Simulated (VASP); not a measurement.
# Al2GaN3 (P31m) in VASP: notebook

Al2GaN3 is run at these levels: PBE; tasks: single point.

All numbers are computed with VASP 6.6.1; they aren't measurements. Logs are shortened: lines on timing, memory, paths and dates and some standing lists are left out, and cuts for length are marked.

## (1) The cell of the first run

The structure is trigonal, space group P31m (No. 157). Conventional cell: a = 5.469 Å, b = 5.469 Å, c = 5.103 Å, α = 90.00°, β = 90.00°, γ = 120.00°. Within 2.5 Å of Al (site symmetry m) lie 4 N at 1.91 to 1.92 Å. Within 2.5 Å of Al (site symmetry 3m) lie 4 N at 1.89 to 1.91 Å. Within 2.6 Å of Ga (site symmetry 3) lie 4 N at 1.96 to 1.98 Å. Within 2.5 Å of N (site symmetry m) lie 2 Al at 1.89 to 1.91 Å and 2 Ga at 1.96 Å. N (site symmetry 3m) has 4 Al at 1.91 to 1.92 Å within 2.5 Å. Within 2.5 Å of N (site symmetry 3) lie 3 Al at 1.91 Å and 1 Ga at 1.98 Å.

## (2) Single point, PBE

INCAR reads:

```
PREC     = Accurate       # precision mode
ENCUT    = 600            # plane-wave cutoff, eV
EDIFF    = 1E-6           # SCF threshold, eV
ISMEAR   = 0              # smearing method
SIGMA    = 0.1            # smearing width, eV
LREAL    = F              # projectors in reciprocal space
LASPH    = T              # aspherical terms in the spheres
NELM     = 120            # most SCF steps
ALGO     = Normal         # electronic algorithm
ISIF     = 2              # what is computed and relaxed
LWAVE    = F              # write WAVECAR
LCHARG   = T              # write CHGCAR
GGA      = PE             # functional
LELF     = T              # ELF
LVHAR    = T            
NBANDS   = 46             # bands
GGA_COMPAT= F
```

KPOINTS reads:

```
Automatic mesh
0
Gamma
  6 6 4
```

POSCAR reads:

```
Al2GaN3
1.0
    5.4685280000      0.0000000000      0.0000000000
   -2.7342640000      4.7358841000      0.0000000000
    0.0000000000      0.0000000000      5.1031560000
Al Ga N
4 2 6
Direct
    0.6687975000      0.0000000000      0.9972550000
    0.3312025000      0.3312025000      0.9972550000
    0.0000000000      0.6687975000      0.9972550000
    0.0000000000      0.0000000000      0.4986360000
    0.6666667000      0.3333333000      0.4985220000
    0.3333333000      0.6666667000      0.4985220000
    0.6755295000      0.0000000000      0.3715540000
    0.3244705000      0.3244705000      0.3715540000
    0.0000000000      0.6755295000      0.3715540000
    0.0000000000      0.0000000000      0.8738580000
    0.6666667000      0.3333333000      0.8870170000
    0.3333333000      0.6666667000      0.8870170000
```

Potentials or basis: VASP PAW PBE potentials, release 64 (Al, Ga_d, N).

Command:

```bash
cat potpaw_PBE.64/Al/POTCAR potpaw_PBE.64/Ga_d/POTCAR potpaw_PBE.64/N/POTCAR > POTCAR
mpirun -np 1 vasp_std > vasp.out
```

OUTCAR:

```text
PREC = Accurate
   ENCUT = 600
   EDIFF = 1E-6
   ISMEAR = 0
   LREAL = F
   LASPH = T
   NELM = 120
   ISIF = 2
   GGA = PE

 ion  position               nearest neighbor table
   1  0.669  0.000  0.997-   7 1.91  11 1.91  12 1.91  10 1.92   4 3.12   5 3.13   6 3.13   4 3.13
                             3 3.14   2 3.14   3 3.17   2 3.17   2 3.17   3 3.17
   2  0.331  0.331  0.997-   8 1.91  12 1.91  11 1.91  10 1.92   4 3.12   6 3.13   5 3.13   4 3.13
                             3 3.14   1 3.14   1 3.17   3 3.17   3 3.17   1 3.17
   3  0.000  0.669  0.997-   9 1.91  12 1.91  11 1.91  10 1.92   4 3.12   6 3.13   5 3.13   4 3.13
                             2 3.14   1 3.14   1 3.17   2 3.17   2 3.17   1 3.17
   4  0.000  0.000  0.499-   8 1.89   9 1.89   7 1.89  10 1.91   2 3.12   3 3.12   1 3.12   2 3.13
                             3 3.13   1 3.13
   5  0.667  0.333  0.499-   7 1.96   9 1.96   8 1.96  11 1.98   1 3.13   3 3.13   2 3.13
   6  0.333  0.667  0.499-   9 1.96   7 1.96   8 1.96  12 1.98   3 3.13   1 3.13   2 3.13
   7  0.676  0.000  0.372-   4 1.89   1 1.91   5 1.96   6 1.96
   8  0.324  0.324  0.372-   4 1.89   2 1.91   6 1.96   5 1.96
   9  0.000  0.676  0.372-   4 1.89   3 1.91   6 1.96   5 1.96
  10  0.000  0.000  0.874-   4 1.91   3 1.92   2 1.92   1 1.92
  11  0.667  0.333  0.887-   1 1.91   3 1.91   2 1.91   5 1.98
  12  0.333  0.667  0.887-   3 1.91   1 1.91   2 1.91   6 1.98

  LATTYP: Found a hexagonal cell.
 ALAT       =     5.4685280000
 C/A-ratio  =     0.9331864077

  Lattice vectors:

 A1 = (   5.4685280000,   0.0000000000,   0.0000000000)
 A2 = (  -2.7342640000,   4.7358841000,   0.0000000000)
 A3 = (   0.0000000000,   0.0000000000,   5.1031560000)

Analysis of symmetry for initial positions (statically):
=====================================================================
 Subroutine PRICEL returns:
 Original cell was already a primitive cell.

 Routine SETGRP: Setting up the symmetry group for a
 hexagonal supercell.

 Subroutine GETGRP returns: Found  6 space group operations
 (whereof  6 operations were pure point group operations)
 out of a pool of 24 trial point group operations.

The static configuration has the point symmetry C_3v.

Analysis of symmetry for dynamics (positions and initial velocities):
=====================================================================
 Subroutine PRICEL returns:
 Original cell was already a primitive cell.

 Routine SETGRP: Setting up the symmetry group for a
 hexagonal supercell.

 Subroutine GETGRP returns: Found  6 space group operations
 (whereof  6 operations were pure point group operations)
 out of a pool of 24 trial point group operations.

The dynamic configuration has the point symmetry C_3v.

 Subroutine INISYM returns: Found  6 space group operations
 (whereof  6 operations are pure point group operations),
 and found     1 'primitive' translations

----------------------------------------------------------------------------------------

                                     Primitive cell

  volume of cell :     132.1631

  direct lattice vectors                    reciprocal lattice vectors
     5.468528000  0.000000000  0.000000000     0.182864566  0.105576908  0.000000000
    -2.734264000  4.735884100  0.000000000     0.000000000  0.211153816  0.000000000
     0.000000000  0.000000000  5.103156000     0.000000000  0.000000000  0.195957168

  length of vectors
     5.468528000  5.468527940  5.103156000     0.211153814  0.211153816  0.195957168

  position of ions in fractional coordinates (direct lattice)
     0.668797500  0.000000000  0.997255000
     0.331202500  0.331202500  0.997255000
     0.000000000  0.668797500  0.997255000
     0.000000000  0.000000000  0.498636000
     0.666666700  0.333333300  0.498522000
     0.333333300  0.666666700  0.498522000
     0.675529500  0.000000000  0.371554000
     0.324470500  0.324470500  0.371554000
     0.000000000  0.675529500  0.371554000
     0.000000000  0.000000000  0.873858000
     0.666666700  0.333333300  0.887017000
     0.333333300  0.666666700  0.887017000

  ion indices of the primitive-cell ions
   primitive index   ion index
                 1           1
                 2           2
                 3           3
                 4           4
                 5           5
                 6           6
                 7           7
                 8           8
                 9           9
                10          10
                11          11
                12          12

----------------------------------------------------------------------------------------

 KPOINTS: Automatic mesh

Automatic generation of k-mesh.
 Grid dimensions read from file:
 generate k-points for:    6    6    4

 Generating k-lattice:

  Cartesian coordinates                     Fractional coordinates (reciprocal lattice)
     0.030477428  0.017596151  0.000000000     0.166666667  0.000000000  0.000000000
     0.000000000  0.035192303  0.000000000     0.000000000  0.166666667  0.000000000
     0.000000000  0.000000000  0.048989292     0.000000000  0.000000000  0.250000000

  Length of vectors
     0.035192302  0.035192303  0.048989292

  Shift w.r.t. Gamma in fractional coordinates (k-lattice)
     0.000000000  0.000000000  0.000000000

 Subroutine IBZKPT returns following result:
 ===========================================

 Found     24 irreducible k-points:

 Following reciprocal coordinates:
            Coordinates               Weight
  0.000000  0.000000  0.000000      1.000000
  0.166667 -0.000000  0.000000      6.000000
  0.333333  0.000000  0.000000      6.000000
  0.500000  0.000000  0.000000      3.000000
  0.166667  0.166667  0.000000      6.000000
  0.333333  0.166667  0.000000     12.000000
[... 16 lines left out ...]
  0.333333  0.166667  0.500000     12.000000
  0.333333  0.333333  0.500000      2.000000
   k-points           NKPTS =     24   k-points in BZ     NKDIM =     24   number of bands    NBANDS=     46
   number of dos      NEDOS =    301   number of ions     NIONS =     12
   total plane-waves  NPLWV =  96768
   dimension x,y,z NGX =    48 NGY =   48 NGZ =   42
   dimension x,y,z NGXF=    96 NGYF=   96 NGZF=   84
   ions per type =               4   2   6
   NGX,Y,Z   is equivalent  to a cutoff of  14.59, 14.59, 13.68 a.u.
   NGXF,Y,Z  is equivalent  to a cutoff of  29.18, 29.18, 27.36 a.u.
 SYSTEM =  unknown system
   PREC   = accura    normal or accurate (medium, high low for compatibility)
   ISTART =      0    job   : 0-new  1-cont  2-samecut
   ICHARG =      2    charge: 1-file 2-atom 10-const
   ISPIN  =      1    spin polarized calculation?
   LNONCOLLINEAR =      F non collinear calculations
   LSORBIT =      F    spin-orbit coupling
   LASPH  =      T    aspherical Exc in radial PAW
   ENCUT  =  600.0 eV  44.10 Ry    6.64 a.u.  10.92 10.92 10.19*2*pi/ulx,y,z
   NELM   =    120;   NELMIN=  2; NELMDL= -5     # of ELM steps
   EDIFF  = 0.1E-05   stopping-criterion for ELM
   LREAL  =      F    real-space projection
   EDIFFG = 0.1E-04   stopping-criterion for IOM
   NSW    =      0    number of steps for IOM
   IBRION =     -1    ionic relax: 0-MD 1-quasi-New 2-CG
   NFREE  =      0    steps in history (QN), initial steepest desc. (CG)
   ISIF   =      2    stress and relaxation
   ISYM   =      2    0-nonsym 1-usesym 2-fastsym
   POTIM  = 0.5000    time-step for ionic-motion
   TEBEG  =    0.0;   TEEND  =   0.0 temperature during run
   PSTRESS=    0.0 pullay stress
   NELECT =      68.0000    total number of electrons
   NUPDOWN=      -1.0000    fix difference up-down
   EMIN   =  10.00;   EMAX   =-10.00  energy-range for DOS
   EFERMI =   0.00;   METHOD = LEGACY
   ISMEAR =     0;   SIGMA  =   0.10  broadening in eV -4-tet -1-fermi 0-gaus
   EFERMI_NEDOS =   21; number of points for ismear=-14 and -15
   IALGO  =     38    algorithm
   IMIX   =      4    mixing-type and parameters
     AMIX     =   0.40;   BMIX     =  1.00
     AMIX_MAG =   1.60;   BMIX_MAG =  1.00
  volume/ion in A,a.u.               =      11.01        74.32
  Fermi-wavevector in a.u.,A,eV,Ry     =   1.311820  2.478981 23.413892  1.720873
  Thomas-Fermi vector in A             =   2.442255
   LORBIT       =      0    0 simple, 1 ext, 2 COOP (PROOUT), +10 PAW based schemes
   GGA     = PE    functional components
   LHFCALC =     F    Hartree Fock is set to
   AEXX    =    0.0000 exact exchange contribution
   IVDW    =     0    specifies the selected vdW correction
   LEPSILON=     F    determine dielectric tensor
   LRPA    =     F    only Hartree local field effects (RPA)
 non-spin polarized calculation
 Gauss-broadening in eV      SIGMA  =   0.10
  energy-cutoff  :      600.00
  volume of cell :      132.16
 maximum number of plane-waves:      4425
 NGX is ok and might be reduce to    48
   NGX = 21   NGY = 21   NGZ = 21

 number of electron      67.9999998 magnetization

 Free energy of the ion-electron system (eV)
  ---------------------------------------------------
  ext. energy  EPLUGINS =         0.00000000
  ---------------------------------------------------
  free energy    TOTEN  =       -83.82871428 eV

  energy without entropy =      -83.82871428  energy(sigma->0) =      -83.82871428

 E-fermi :   5.9811     XC(G=0): -11.0772

 val. band max:        5.5635848988   @ k =   0.0000   0.0000   0.0000
 cond. band min:       8.7715076509   @ k =   0.0000   0.0000   0.0000
 fundamental gap:      3.2079227521
 Fermi energy:         5.9811213147

 k-point     1 :       0.0000    0.0000    0.0000
  band No.  band energies     occupation
      1      -9.6776      2.00000
      2      -8.4368      2.00000
      3      -8.4368      2.00000
      4      -8.3986      2.00000
      5      -7.9973      2.00000
      6      -7.3518      2.00000
[... 38 lines left out ...]
     45      15.5492      0.00000
     46      16.1428      0.00000
[... 1086 lines left out ...]
      6      -7.7486      2.00000
[... 38 lines left out ...]
     45      14.8103      0.00000
     46      15.2437      0.00000

------------------------ aborting loop because EDIFF is reached ----------------------------------------

  FORCE on cell =-STRESS in cart. coord.  units (eV):
  Direction    XX          YY          ZZ          XY          YZ          ZX
  --------------------------------------------------------------------------------------
  -------------------------------------------------------------------------------------
  Total       -0.2390677     -0.2390677     -0.1781985      0.0000000      0.0000000      0.0000000
  in kB       -2.8981521     -2.8981520     -2.1602518      0.0000000      0.0000000      0.0000000
  external PRESSURE =      -2.6521853 kB  Pullay stress =       0.0000000 kB

 VOLUME and BASIS-vectors are now :
 -----------------------------------------------------------------------------
  energy-cutoff  :      600.00
  volume of cell :      132.16
      direct lattice vectors                 reciprocal lattice vectors
     5.468528000  0.000000000  0.000000000     0.182864566  0.105576908  0.000000000
    -2.734264000  4.735884100  0.000000000     0.000000000  0.211153816  0.000000000
     0.000000000  0.000000000  5.103156000     0.000000000  0.000000000  0.195957168

 POSITION                                       TOTAL-FORCE (eV/Angst)
 -----------------------------------------------------------------------------------
      3.65734      0.00000      5.08915        -0.000065      0.000000      0.001632
      0.90560      1.56854      5.08915         0.000032      0.000056      0.001632
     -1.82867      3.16735      5.08915         0.000032     -0.000056      0.001632
      0.00000      0.00000      2.54462         0.000000      0.000000      0.002697
      2.73426      1.57863      2.54404         0.000000      0.000000     -0.001235
     -0.00000      3.15726      2.54404         0.000000      0.000000     -0.001235
      3.69415      0.00000      1.89610         0.019601     -0.000000     -0.012790
      0.88719      1.53665      1.89610        -0.009801     -0.016975     -0.012790
     -1.84708      3.19923      1.89610        -0.009801      0.016975     -0.012790
      0.00000      0.00000      4.45943         0.000000      0.000000     -0.005600
      2.73426      1.57863      4.52659         0.000000      0.000000      0.019423
     -0.00000      3.15726      4.52659         0.000000     -0.000000      0.019423
 -----------------------------------------------------------------------------------
    total drift:                               -0.000003     -0.000002     -0.000466

  FREE ENERGIE OF THE ION-ELECTRON SYSTEM (eV)
  ---------------------------------------------------
  free  energy   TOTEN  =       -83.8287142842 eV

  energy  without entropy=      -83.8287142842  energy(sigma->0) =      -83.82871428
```

Wall time 5.4 min (1 thread of Oxide Virtual Turin-like, shared host); peak memory 0.35 GiB.

What came out:

```yaml
Free_energy: -83.8287 eV
Pressure: -0.3 GPa
Largest_force: 0.023 eV/Å
Band_gap_on_the_k_mesh: 3.21 eV
```

Forces in eV/Å, atoms in the order of the input:
```
Al   0.000  0.000  0.002
Al   0.000  0.000  0.002
Al   0.000  0.000  0.002
Al   0.000  0.000  0.003
Ga   0.000  0.000 -0.001
Ga   0.000  0.000 -0.001
N    0.020  0.000 -0.013
N   -0.010 -0.017 -0.013
N   -0.010  0.017 -0.013
N    0.000  0.000 -0.006
N    0.000  0.000  0.019
N    0.000  0.000  0.019
```

(Continued in part 2 of 2.)
